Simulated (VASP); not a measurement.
# SiMo5 (F-43m) in VASP: notebook, part 2 of 3

VASP 6.6.1. The steps go on from the part before.

### Step 3. Single point, PBE

File INCAR:

```
PREC     = Accurate       # precision mode
ENCUT    = 500            # plane-wave cutoff, eV
EDIFF    = 1E-6           # SCF threshold, eV
ISMEAR   = 0              # smearing method
SIGMA    = 0.2            # smearing width, eV
LREAL    = F              # projectors in reciprocal space
LASPH    = T              # aspherical terms in the spheres
NELM     = 120            # most SCF steps
ALGO     = Normal         # electronic algorithm
ISIF     = 2              # what is computed and relaxed
LWAVE    = F              # write WAVECAR
LCHARG   = F              # write CHGCAR
GGA      = PE             # functional
NBANDS   = 46             # bands
GGA_COMPAT= F
```

File KPOINTS:

```
regular mesh
0
Gamma
  4 4 4
```

File POSCAR:

```
SiMo5
1.0
    0.0000000000      3.6486862371      3.6486862371
    3.6486862371      0.0000000000      3.6486862371
    3.6486862371      3.6486862371      0.0000000000
Si Mo
1 5
Direct
    0.7500000000      0.7500000000      0.7500000000
    0.1246163810      0.1246163810      0.1246163810
    0.1246163810      0.1246163810      0.6261508570
    0.1246163810      0.6261508570      0.1246163810
    0.6261508570      0.1246163810      0.1246163810
    0.5000000000      0.5000000000      0.5000000000
```

Potentials or basis: VASP PAW PBE potentials, release 64 (Si, Mo_sv).

On the command line:

```bash
$ cat potpaw_PBE.64/Si/POTCAR potpaw_PBE.64/Mo_sv/POTCAR > POTCAR
$ mpirun -np 1 vasp_std > vasp.out
```

OUTCAR:

```text
PREC = Accurate
   ENCUT = 500
   EDIFF = 1E-6
   ISMEAR = 0
   LREAL = F
   LASPH = T
   NELM = 120
   ISIF = 2
   GGA = PE

 ion  position               nearest neighbor table
   1  0.750  0.750  0.750-   4 3.02   5 3.02   5 3.02   4 3.02   3 3.02   3 3.02   2 3.02   2 3.02
                             2 3.02   5 3.02   4 3.02   3 3.02   6 3.16   6 3.16   6 3.16   6 3.16
   2  0.125  0.125  0.125-   3 2.57   4 2.57   5 2.57   5 2.59   4 2.59   3 2.59   1 3.02   1 3.02
                             1 3.02   6 3.03   6 3.03   6 3.03
   3  0.125  0.125  0.626-   2 2.57   4 2.57   5 2.57   4 2.59   5 2.59   2 2.59   1 3.02   1 3.02
                             1 3.02   6 3.03   6 3.03   6 3.03
   4  0.125  0.626  0.125-   2 2.57   3 2.57   5 2.57   5 2.59   3 2.59   2 2.59   1 3.02   1 3.02
                             1 3.02   6 3.03   6 3.03   6 3.03
   5  0.626  0.125  0.125-   2 2.57   3 2.57   4 2.57   4 2.59   3 2.59   2 2.59   1 3.02   1 3.02
                             1 3.02   6 3.03   6 3.03   6 3.03
   6  0.500  0.500  0.500-   3 3.03   4 3.03   5 3.03   2 3.03   2 3.03   2 3.03   4 3.03   4 3.03
                             5 3.03   3 3.03   3 3.03   5 3.03   1 3.16   1 3.16   1 3.16   1 3.16

  LATTYP: Found a face centered cubic cell.
 ALAT       =     7.2973724742

  Lattice vectors:

 A1 = (   0.0000000000,   3.6486862371,   3.6486862371)
 A2 = (   3.6486862371,   0.0000000000,   3.6486862371)
 A3 = (   3.6486862371,   3.6486862371,   0.0000000000)

Analysis of symmetry for initial positions (statically):
=====================================================================
 Subroutine PRICEL returns:
 Original cell was already a primitive cell.

 Routine SETGRP: Setting up the symmetry group for a
 face centered cubic supercell.

 Subroutine GETGRP returns: Found 24 space group operations
 (whereof 24 operations were pure point group operations)
 out of a pool of 48 trial point group operations.

The static configuration has the point symmetry T_d .

Analysis of symmetry for dynamics (positions and initial velocities):
=====================================================================
 Subroutine PRICEL returns:
 Original cell was already a primitive cell.

 Routine SETGRP: Setting up the symmetry group for a
 face centered cubic supercell.

 Subroutine GETGRP returns: Found 24 space group operations
 (whereof 24 operations were pure point group operations)
 out of a pool of 48 trial point group operations.

The dynamic configuration has the point symmetry T_d .

 Subroutine INISYM returns: Found 24 space group operations
 (whereof 24 operations are pure point group operations),
 and found     1 'primitive' translations

----------------------------------------------------------------------------------------

                                     Primitive cell

  volume of cell :      97.1493

  direct lattice vectors                    reciprocal lattice vectors
     0.000000000  3.648686237  3.648686237    -0.137035625  0.137035625  0.137035625
     3.648686237  0.000000000  3.648686237     0.137035625 -0.137035625  0.137035625
     3.648686237  3.648686237  0.000000000     0.137035625  0.137035625 -0.137035625

  length of vectors
     5.160021561  5.160021561  5.160021561     0.237352665  0.237352665  0.237352665

  position of ions in fractional coordinates (direct lattice)
     0.750000000  0.750000000  0.750000000
     0.124616381  0.124616381  0.124616381
[... 47 lines left out ...]
 -0.250000  0.250000  0.000000     12.000000
  0.500000  0.500000  0.000000      3.000000
 -0.250000  0.500000  0.250000      6.000000
   k-points           NKPTS =      8   k-points in BZ     NKDIM =      8   number of bands    NBANDS=     46
   number of dos      NEDOS =    301   number of ions     NIONS =      6
   total plane-waves  NPLWV =  64000
   dimension x,y,z NGX =    40 NGY =   40 NGZ =   40
   dimension x,y,z NGXF=    80 NGYF=   80 NGZF=   80
   ions per type =               1   5
   NGX,Y,Z   is equivalent  to a cutoff of  12.89, 12.89, 12.89 a.u.
   NGXF,Y,Z  is equivalent  to a cutoff of  25.77, 25.77, 25.77 a.u.
 SYSTEM =  unknown system
   PREC   = accura    normal or accurate (medium, high low for compatibility)
   ISTART =      0    job   : 0-new  1-cont  2-samecut
   ICHARG =      2    charge: 1-file 2-atom 10-const
   ISPIN  =      1    spin polarized calculation?
   LNONCOLLINEAR =      F non collinear calculations
   LSORBIT =      F    spin-orbit coupling
   LASPH  =      T    aspherical Exc in radial PAW
   ENCUT  =  500.0 eV  36.75 Ry    6.06 a.u.   9.41  9.41  9.41*2*pi/ulx,y,z
   NELM   =    120;   NELMIN=  2; NELMDL= -5     # of ELM steps
   EDIFF  = 0.1E-05   stopping-criterion for ELM
   LREAL  =      F    real-space projection
   EDIFFG = 0.1E-04   stopping-criterion for IOM
   NSW    =      0    number of steps for IOM
   IBRION =     -1    ionic relax: 0-MD 1-quasi-New 2-CG
   NFREE  =      0    steps in history (QN), initial steepest desc. (CG)
   ISIF   =      2    stress and relaxation
   ISYM   =      2    0-nonsym 1-usesym 2-fastsym
   POTIM  = 0.5000    time-step for ionic-motion
   TEBEG  =    0.0;   TEEND  =   0.0 temperature during run
   PSTRESS=    0.0 pullay stress
   NELECT =      74.0000    total number of electrons
   NUPDOWN=      -1.0000    fix difference up-down
   EMIN   =  10.00;   EMAX   =-10.00  energy-range for DOS
   EFERMI =   0.00;   METHOD = LEGACY
   ISMEAR =     0;   SIGMA  =   0.20  broadening in eV -4-tet -1-fermi 0-gaus
   EFERMI_NEDOS =   21; number of points for ismear=-14 and -15
   IALGO  =     38    algorithm
   IMIX   =      4    mixing-type and parameters
     AMIX     =   0.40;   BMIX     =  1.00
     AMIX_MAG =   1.60;   BMIX_MAG =  1.00
  volume/ion in A,a.u.               =      16.19       109.27
  Fermi-wavevector in a.u.,A,eV,Ry     =   1.495107  2.825342 30.413707  2.235344
  Thomas-Fermi vector in A             =   2.607294
   LORBIT       =      0    0 simple, 1 ext, 2 COOP (PROOUT), +10 PAW based schemes
   GGA     = PE    functional components
   LHFCALC =     F    Hartree Fock is set to
   AEXX    =    0.0000 exact exchange contribution
   IVDW    =     0    specifies the selected vdW correction
   LEPSILON=     F    determine dielectric tensor
   LRPA    =     F    only Hartree local field effects (RPA)
 non-spin polarized calculation
 Gauss-broadening in eV      SIGMA  =   0.20
  energy-cutoff  :      500.00
  volume of cell :       97.15
 maximum number of plane-waves:      2488
 NGX is ok and might be reduce to    40
   NGX = 19   NGY = 19   NGZ = 19

 number of electron      73.9999995 magnetization

 Free energy of the ion-electron system (eV)
  ---------------------------------------------------
  ext. energy  EPLUGINS =         0.00000000
  ---------------------------------------------------
  free energy    TOTEN  =       -57.89184767 eV

  energy without entropy =      -57.78399706  energy(sigma->0) =      -57.83792236

 E-fermi :  11.5528     XC(G=0): -12.7146

 val. band max:       11.5496536546   @ k =   0.5000   0.0000   0.0000
 cond. band min:      11.5893594709   @ k =  -0.2500   0.5000   0.2500
 fundamental gap:      0.0397058163
 Fermi energy:        11.5527916007

 k-point     1 :       0.0000    0.0000    0.0000
  band No.  band energies     occupation
      1     -49.7052      2.00000
      2     -49.6054      2.00000
      3     -49.2221      2.00000
      4     -49.2221      2.00000
      5     -49.2221      2.00000
      6     -25.1320      2.00000
[... 381 lines left out ...]
     45      13.8644      0.00000
     46      13.8647      0.00000

------------------------ aborting loop because EDIFF is reached ----------------------------------------

  FORCE on cell =-STRESS in cart. coord.  units (eV):
  Direction    XX          YY          ZZ          XY          YZ          ZX
  --------------------------------------------------------------------------------------
  -------------------------------------------------------------------------------------
  Total        0.1740756      0.1740756      0.1740756      0.0000000     -0.0000000      0.0000000
  in kB        2.8708404      2.8708404      2.8708404      0.0000000     -0.0000000      0.0000000
  external PRESSURE =       2.8708404 kB  Pullay stress =       0.0000000 kB

 VOLUME and BASIS-vectors are now :
 -----------------------------------------------------------------------------
  energy-cutoff  :      500.00
  volume of cell :       97.15
      direct lattice vectors                 reciprocal lattice vectors
     0.000000000  3.648686237  3.648686237    -0.137035625  0.137035625  0.137035625
     3.648686237  0.000000000  3.648686237     0.137035625 -0.137035625  0.137035625
     3.648686237  3.648686237  0.000000000     0.137035625  0.137035625 -0.137035625

 POSITION                                       TOTAL-FORCE (eV/Angst)
 -----------------------------------------------------------------------------------
      5.47303      5.47303      5.47303         0.000000      0.000000      0.000000
      0.90937      0.90937      0.90937         0.003448      0.003448      0.003448
      2.73931      2.73931      0.90937        -0.003448     -0.003448      0.003448
      2.73931      0.90937      2.73931        -0.003448      0.003448     -0.003448
      0.90937      2.73931      2.73931         0.003448     -0.003448     -0.003448
      3.64869      3.64869      3.64869         0.000000      0.000000      0.000000
 -----------------------------------------------------------------------------------
    total drift:                                0.000000      0.000000     -0.000000

  FREE ENERGIE OF THE ION-ELECTRON SYSTEM (eV)
  ---------------------------------------------------
  free  energy   TOTEN  =       -57.8918476679 eV

  energy  without entropy=      -57.7839970579  energy(sigma->0) =      -57.83792236
```

Run time: 54 s. Hardware: 1 thread of AMD EPYC 9R45 (Zen 5), shared host; peak memory 0.2 GiB.

What came out:

| Property | Result |
| --- | --- |
| Free energy | -57.8918 eV |
| Pressure | 0.3 GPa |
| Largest force | 0.006 eV/Å |
| Band gap on the k mesh | zero (band 37 reaches 12.87 eV, above the bottom of band 38 at 10.77 eV) |

Forces in eV/Å, atoms in the order of the input:
```
Si   0.000  0.000  0.000
Mo   0.003  0.003  0.003
Mo  -0.003 -0.003  0.003
Mo  -0.003  0.003 -0.003
Mo   0.003 -0.003 -0.003
Mo   0.000  0.000  0.000
```

Caveat: the k points lie up to 0.37 Å⁻¹ apart.

### Step 4. Single point, PBE

File INCAR:

```
SYSTEM = SiMo5
ALGO = Normal ; EDIFF = 1E-6
ENCUT = 500 ; GGA = PE
GGA_COMPAT = .FALSE. ; ISIF = 2
ISMEAR = 0 ; LASPH = .TRUE.
LCHARG = .FALSE. ; LREAL = .FALSE.
LWAVE = .FALSE. ; NBANDS = 46
NELM = 120 ; PREC = Accurate
SIGMA = 0.2
```

File KPOINTS:

```
k-points
0
G
  4 4 4
  0 0 0
```

File POSCAR:

```
SiMo5
1.0
    0.0000000000      3.6471025466      3.6471025466
    3.6471025466      0.0000000000      3.6471025466
    3.6471025466      3.6471025466      0.0000000000
Si Mo
1 5
Direct
    0.2500000000      0.2500000000      0.2500000000
    0.6245650949      0.6245650949      0.6245650949
    0.6245650949      0.6245650949      0.1263047153
    0.6245650949      0.1263047153      0.6245650949
    0.1263047153      0.6245650949      0.6245650949
    0.0000000000      0.0000000000      0.0000000000
```

On the command line:

```bash
$ cat potpaw_PBE.64/Si/POTCAR potpaw_PBE.64/Mo_sv/POTCAR > POTCAR
$ mpirun -np 1 vasp_std > vasp.out
```

Run time: 53 s. Hardware: 1 thread of AMD EPYC 9R45 (Zen 5), shared host; peak memory 0.2 GiB.

Results (log left out):

```
Free energy            : -57.8915 eV
Pressure               : 0.6 GPa
Largest force          : 0.031 eV/Å
Band gap on the k mesh : zero (band 37 reaches 12.89 eV, above the bottom of band 38 at 10.79 eV)
```

Forces on the atoms (eV/Å):
```
Si   0.000  0.000  0.000
Mo   0.018  0.018  0.018
Mo  -0.018 -0.018  0.018
Mo  -0.018  0.018 -0.018
Mo   0.018 -0.018 -0.018
Mo   0.000  0.000  0.000
```

Levels at points of the mesh, in eV from the Fermi level:
| k point | band 32 | band 33 | band 34 | band 35 | band 36 | band 37 | band 38 | band 39 | band 40 | band 41 |
| --- | --- | --- | --- | --- | --- | --- | --- | --- | --- | --- |
| (0.00, 0.00, 0.00) | -1.19 | -1.14 | -1.05 | -1.05 | -1.05 | 1.32 | 1.32 | 1.32 | 1.68 | 1.68 |
| (0.50, 0.00, 0.00) | -2.01 | -1.92 | -1.43 | -1.43 | -1.02 | 0.00 | 0.59 | 0.59 | 1.11 | 1.11 |
| (0.50, 0.50, 0.00) | -1.77 | -1.77 | -1.77 | -1.49 | -0.92 | -0.92 | -0.78 | 0.04 | 0.69 | 1.07 |

Caveat: the k points lie up to 0.37 Å⁻¹ apart.

(Continued in part 3 of 3.)
